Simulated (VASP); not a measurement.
Set up this calculation in VASP 6.6.1, as the native input.

| Item | Value |
| --- | --- |
| Task | single point |
| Functional | PBE |
| Potentials or basis | VASP PAW PBE potentials, release 64 (Ru_sv, C) |
| Cutoff | 700 eV |
| k mesh | 12 × 12 × 2 |
| Occupations | gaussian, width 0.1 eV |
| Spin | no spin polarisation |
| Dipole correction | no |
| Further INCAR settings | ALGO = Normal; EDIFF = 1e-06; NBANDS = 33 |

The structure of RuC2 lies in POSCAR:

```
RuC2
1.0
    2.4873134695     -0.0001105365      0.0262529841
   -1.2437717465      2.1545103445      0.0059178988
    0.1929184658      0.1585498353     18.1070428247
Ru C
2 4
Direct
    0.0094899284      0.0625109525      0.0012684735
    0.1918920542      0.0847452262      0.4993328937
    0.2708706514      0.5669223848      0.2505064248
    0.2950898487      0.6927452535      0.7491916538
    0.6042217768      0.2336360014      0.2505080881
    0.6284357406      0.3594401817      0.7491924661
```

One way to write it, as run:

INCAR

```
SYSTEM = RuC2
PREC = Accurate
ENCUT = 700
EDIFF = 1E-6
ISMEAR = 0
SIGMA = 0.1
LREAL = .False.
LASPH = .True.
NELM = 120
ALGO = Normal
ISIF = 2
LWAVE = .False.
LCHARG = .True.
GGA = PE
LELF = .True.
LVHAR = .True.
NBANDS = 33
GGA_COMPAT = .False.
```

KPOINTS

```
regular mesh
0
Gamma
  12 12 2
  0 0 0
```

Potentials or basis: VASP PAW PBE potentials, release 64 (Ru_sv, C).

Command:

```sh
$ cat potpaw_PBE.64/Ru_sv/POTCAR potpaw_PBE.64/C/POTCAR > POTCAR
$ mpirun -np 1 vasp_std > vasp.out
```

It gave:

| Item | Value |
| --- | --- |
| Pressure | -0.2 GPa |
| Largest force | 0.007 eV/Å |
| Band gap on the k mesh | zero (bands 24 and 25 overlap by 1.67 eV) |

It took 12 min on 1 thread of Intel(R) Xeon(R) Platinum 8488C (Sapphire Rapids), on a shared host, peak memory 0.69 GiB.
